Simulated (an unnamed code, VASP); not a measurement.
Si5PdW2 in VASP and in the unnamed code

File INCAR:

```
SYSTEM = Si5PdW2
PREC     = Accurate       ! precision mode
ENCUT    = 500            ! plane-wave cutoff, eV
EDIFF    = 1E-7           ! SCF threshold, eV
ISMEAR   = 0              ! smearing method
SIGMA    = 0.2            ! smearing width, eV
LREAL    = .False.        ! projectors in reciprocal space
LASPH    = .True.         ! aspherical terms in the spheres
NELM     = 120            ! most SCF steps
ALGO     = Normal         ! electronic algorithm
ISIF     = 3              ! what is computed and relaxed
LWAVE    = .False.        ! write WAVECAR
LCHARG   = .False.        ! write CHGCAR
GGA      = PE             ! functional
IBRION   = 2              ! ionic algorithm
NSW      = 80             ! ionic steps
EDIFFG   = -0.025         ! ionic threshold
GGA_COMPAT= .False.      
NELMIN   = 4            
KPAR     = 8
```

KPOINTS

```
Automatic mesh
0
Gamma
  6 6 2
  0 0 0
```

File POSCAR:

```
Si5PdW2
1.0
    3.2586430287      0.0191853741     -0.0080394208
    0.0191853741      3.2505330708      0.0364705307
   -0.0264821387      0.1201352282     10.6176474816
Si Pd W
5 1 2
Direct
    0.4536687166      0.4805996142      0.8693728530
    0.0009408540      0.0262093765      0.7411641512
    0.5191803942      0.4802294923      0.1245738093
   -0.0041084875      0.0213052127      0.2553909866
    0.0492184885      0.0118905016      0.5249057788
    0.9894510679     -0.0145974252     -0.0069902076
    0.5419648500      0.5182631606      0.6433848178
    0.4496841163      0.4761000673      0.3481978109
```

Input for the unnamed code:

```yaml
crystal:
  lattice:
    - [3.2586430287, 0.0191853741, -0.0080394208]
    - [0.0191853741, 3.2505330708, 0.0364705307]
    - [-0.0264821387, 0.1201352282, 10.6176474816]
  atoms:
    - { symbol: Si, position: [0.4536687166, 0.4805996142, 0.869372853] }
    - { symbol: Si, position: [0.000940854, 0.0262093765, 0.7411641512] }
    - { symbol: Si, position: [0.5191803942, 0.4802294923, 0.1245738093] }
    - { symbol: Si, position: [-0.0041084875, 0.0213052127, 0.2553909866] }
    - { symbol: Si, position: [0.0492184885, 0.0118905016, 0.5249057788] }
    - { symbol: Pd, position: [0.9894510679, -0.0145974252, -0.0069902076] }
    - { symbol: W, position: [0.54196485, 0.5182631606, 0.6433848178] }
    - { symbol: W, position: [0.4496841163, 0.4761000673, 0.3481978109] }
basis:
  ecutwfc: 420
kpoints:
  mp_grid: { grid: [6, 6, 2] }
hamiltonian:
  xc: pbe
scf:
  occupations: { method: gaussian, width: 0.2 }
  lower_state_search: "off"
output:
  forces: true
  stress: true
  eigenvalues: true
relax:
  adjacent_minimum: "off"
  f_tol: 0.025
  max_steps: 60
  cell: { stress_tol: 0.25 }
```

Change from the starting cell: cell x1, atoms moved at random (sigma 0.1 Å) and cell strained at random (1.5 %), then relaxed without symmetry.

Alike in both runs: task relaxation of cell and atoms; functional PBE; k mesh 6 × 6 × 2; occupations gaussian, width 0.2 eV; no spin polarisation.

```csv
,VASP,unnamed code
version,VASP 6.6.1,unnamed code
potentials or method,"VASP PAW PBE potentials, release 64 (Si, Pd, W_sv)","scalar-relativistic, plane waves, PAW"
plane-wave cutoff (eV),500,420
valence electrons in the cell,58,66
```

The unnamed code gave:

| Quantity | Value |
| --- | --- |
| gap on the k mesh at the Fermi level, each at its own relaxed structure (eV) | none |
| relaxed volume (Å³/atom) | 14.09 |
| relaxed length of the cell vector where the two differ most in proportion (Å) | 10.671 |

Which values does VASP return?

gap on the k mesh at the Fermi level, each at its own relaxed structure (eV): none; relaxed volume (Å³/atom): 14.09; relaxed length of the cell vector where the two differ most in proportion (Å): 10.674.

A gap of «none» marks a metal or a gap that the smearing closes. VASP's potentials hold 58 valence electrons a cell and the unnamed code's 66, so a difference there can come from the potentials and not from the codes.

Neither program's run includes spin-orbit coupling.

Time and hardware:

|  | VASP | unnamed code |
| --- | --- | --- |
| wall time | not given | 102 s |
| run on | 8 cores (one MPI rank each) | 1 thread |
| processor | AMD EPYC 7R43 (Zen 3) | Intel Xeon at 2.7 GHz |
| launch command | `mpirun -np 8 vasp_std > vasp.out` | `dft run input.yaml --threads 1 --pin off --max-ram 2560MiB --backend cpu --events-out ev --progress --plain --runs-dir out` |

Each run was timed once on a host shared with other jobs, which can slow it. The unnamed code's time covers its whole relaxation, of 6 steps. The unnamed code was a development build.
